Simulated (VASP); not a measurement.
LiNbO3, 10 atoms in the cell. Symmetry: C2/m, No. 12, monoclinic system. Conventional cell: a = 4.904 Å, b = 9.292 Å, c = 4.714 Å, α = 90.00°, β = 105.19°, γ = 90.00°. Within 2.7 Å of Li (site symmetry 2) lie 6 O at 1.99 to 2.10 Å and 1 Li at 2.69 Å. Within 2.6 Å of Nb (site symmetry 2) lie 6 O at 1.93 to 1.98 Å. O (site symmetry m) has 2 Nb at 1.97 Å and 2 Li at 2.10 Å and 1 O at 2.62 Å within 2.7 Å. O (site symmetry 1) has 2 Nb at 1.93 to 1.98 Å and 2 Li at 1.99 to 2.07 Å and 4 O at 2.52 to 2.64 Å within 2.7 Å. 

| Quantity | Value |
| --- | --- |
| Program | VASP 6.6.1 |
| Task | single point |
| Functional | LDA |
| Potentials or basis | VASP PAW LDA potentials, release 64 (Li_sv, Nb_sv, O) |
| Cutoff | 520 eV |
| k mesh | 6 × 6 × 6 |
| Occupations | gaussian, width 0.02 eV |
| Spin | no spin polarisation |
| Dipole correction | no |
| Further INCAR settings | ALGO = Normal; EDIFF = 1e-06; NBANDS = 45 |

Potentials or basis: VASP PAW LDA potentials, release 64 (Li_sv, Nb_sv, O).

Command:

```console
$ cat potpaw_LDA.64/Li_sv/POTCAR potpaw_LDA.64/Nb_sv/POTCAR potpaw_LDA.64/O/POTCAR > POTCAR
$ mpirun -np 1 vasp_std > vasp.out
```

Hardware: 1 thread of Intel(R) Xeon(R) Platinum 8259CL CPU @ 2.50GHz (Skylake/Cascade Lake) (shared host).

Problem. Estimate the wall time of this run.

Solution. Run time: 5.4 min on 1 thread of Intel(R) Xeon(R) Platinum 8259CL CPU @ 2.50GHz (Skylake/Cascade Lake), with other jobs on the host, peak memory 0.35 GiB. Counts: scf iterations 14, k points 68.
